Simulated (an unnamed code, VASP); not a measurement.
**Cd: VASP beside the unnamed code**

INCAR

```
  PREC = Accurate
  ENCUT = 520
  EDIFF = 1E-6
  ISMEAR = -1
  SIGMA = 0.1
  LREAL = False
  LASPH = True
  NELM = 80
  ALGO = Normal
  ISIF = 2
  LWAVE = False
  LCHARG = False
  GGA = PE
  NBANDS = 19
```

The input KPOINTS:

```
Automatic mesh
0
Gamma
  14 14 7
```

File POSCAR:

```
Cd
1.0
    1.5246886547     -2.6408382156      0.0000000000
    1.5246886547      2.6408382156      0.0000000000
    0.0000000000      0.0000000000      5.6462306204
Cd
2
Direct
    0.6666666670      0.3333333330      0.2500000000
    0.3333333330      0.6666666670      0.7500000000
```

Input for the unnamed code:

```yaml
crystal:
  lattice:
    - [1.5246886547, -2.6408382156, 0.0]
    - [1.5246886547, 2.6408382156, 0.0]
    - [0.0, 0.0, 5.6462306204]
  atoms:
    - { symbol: Cd, position: [0.666666667, 0.333333333, 0.25] }
    - { symbol: Cd, position: [0.333333333, 0.666666667, 0.75] }
kpoints:
  mp_grid: { grid: [14, 14, 7] }
scf:
  occupations: { method: fermi_dirac, width: 0.1 }
hamiltonian:
  xc: pbe
  pseudopotentials: { kind: all_electron, lapw: { basis_error: 0.001 } }
output:
  forces: true
  stress: true
  eigenvalues: true
```

Alike in both runs: task single point; functional PBE; k mesh 14 × 14 × 7; occupations fermi-dirac, width 0.1 eV; no spin polarisation.

|  | VASP | unnamed code |
| --- | --- | --- |
| version | VASP 6.6.1 | unnamed code |
| potentials or method | VASP PAW PBE potentials, release 64 (Cd), cutoff 520 eV | all-electron LAPW, scalar-relativistic |

```tsv
	VASP	unnamed code	unnamed code less VASP
pressure (GPa)	0.4	0.1	-0.26
traceless stress, the component that is largest in VASP (GPa)	0.01	0.12	+0.107
```

The unnamed code ran all-electron here, and VASP with PAW potentials.

Cost of the runs:

- unnamed code: 8.4 s of wall time on 2 threads of an Arm Neoverse V2, started by `dft run input.yaml --threads 2 --pin off --max-ram 4096MiB --backend cpu --events-out ev --progress --plain --runs-dir out`.

Each run was timed once on a host shared with other jobs, which can slow it. A run may also have computed things that aren't shown. The unnamed code was a development build.
